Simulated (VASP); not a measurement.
Set up this calculation in VASP 6.6.1, as the native input.

```
Task                   : single point
Functional             : PBE
Potentials or basis    : VASP PAW PBE potentials, release 64 (Ni, O)
Cutoff                 : 520 eV
k mesh                 : 6 × 6 × 6
Occupations            : gaussian, width 0.1 eV
Spin                   : collinear spin, ferromagnetic start
Starting moments       : [2.0, 2.0, 2.0, 0.0] μB
Dipole correction      : no
Further INCAR settings : ALGO = Normal; EDIFF = 1e-06; NBANDS = 30
```

The structure of Ni3O lies in POSCAR:

```
Ni3O
1.0
    3.2987345458      0.0000000000      0.0000000000
    0.0000000000      3.2987345458      0.0000000000
    0.0000000000      0.0000000000      3.2987345458
Ni O
3 1
Direct
    0.0000000000      0.5000000000      0.5000000000
    0.5000000000      0.0000000000      0.5000000000
    0.5000000000      0.5000000000      0.0000000000
    0.0000000000      0.0000000000      0.0000000000
```

These files were run (other wordings do the same):

INCAR

```
SYSTEM = Ni3O
PREC     = Accurate       ! precision mode
ENCUT    = 520            ! plane-wave cutoff, eV
EDIFF    = 1E-6           ! SCF threshold, eV
ISMEAR   = 0              ! smearing method
SIGMA    = 0.1            ! smearing width, eV
LREAL    = .FALSE.        ! projectors in reciprocal space
LASPH    = .TRUE.         ! aspherical terms in the spheres
NELM     = 150            ! most SCF steps
ALGO     = Normal         ! electronic algorithm
ISIF     = 2              ! what is computed and relaxed
LWAVE    = .FALSE.        ! write WAVECAR
LCHARG   = .TRUE.         ! write CHGCAR
ISPIN    = 2              ! spin polarisation
MAGMOM   = 2 2 2 0        ! initial moments
LORBIT   = 11             ! projections on sites
LMAXMIX  = 4              ! l up to which the mixer works
GGA      = PE             ! functional
LELF     = .TRUE.         ! ELF
LVHAR    = .TRUE.       
NBANDS   = 30             ! bands
```

KPOINTS

```
Automatic mesh
0
G
  6 6 6
  0 0 0
```

Potentials or basis: VASP PAW PBE potentials, release 64 (Ni, O).

Launch:

```sh
$ cat potpaw_PBE.64/Ni/POTCAR potpaw_PBE.64/O/POTCAR > POTCAR
$ mpirun -np 1 vasp_std > vasp.out
```

Results of the run:

```
Pressure                                              : 38.9 GPa
Net moment                                            : 2.66 μB per cell
Site moments                                          : Ni +0.80; O +0.23 μB
Valence electrons inside the program's atomic spheres : Ni 9.46; O 4.82
```

Caveat: the cell stands under pressure.

Wall time 35 s on 1 thread of Intel Xeon 8481C, on a shared host, peak memory 0.19 GiB.
